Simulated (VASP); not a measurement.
Ni: single point with LDA

Ni:

```
Ni
1.0
     0.00000    1.76690    1.76690
     3.53380    0.00000    3.53380
     1.76690    1.76690    0.00000
Ni
2
Direct
  0.00000 0.00000 0.00000
  0.00000 0.50000 0.00000
```

```yaml
Program: VASP 6.6.1
Task: single point
Functional: LDA
Potentials_or_basis: VASP PAW LDA potentials, release 64 (Ni)
Cutoff: 600 eV
k_mesh: 13 × 7 × 13
Occupations: fermi-dirac, width 0.1 eV
Spin: no spin polarisation
```

```json
{
  "Pressure": "-19.4 GPa",
  "Band gap on the k mesh": "zero (bands 10 and 11 overlap by 0.74 eV)"
}
```

Levels at points of the mesh, in eV from the Fermi level:
```
           k point  band 7  band 8  band 9  band 10  band 11  band 12  band 13  band 14
(0.00, 0.00, 0.00)   -1.86   -0.75   -0.75    -0.08    -0.04    -0.04     5.94    22.31
```

Wall time 4.4 min on 1 thread of Intel(R) Xeon(R) Platinum 8259CL CPU @ 2.50GHz (Skylake/Cascade Lake), on a shared host, peak memory 0.32 GiB.

Caveat: the cell stands under tension; the run has no spin polarisation. Spin polarisation is off, so any magnetic state and its effect on volume and gap are missing.
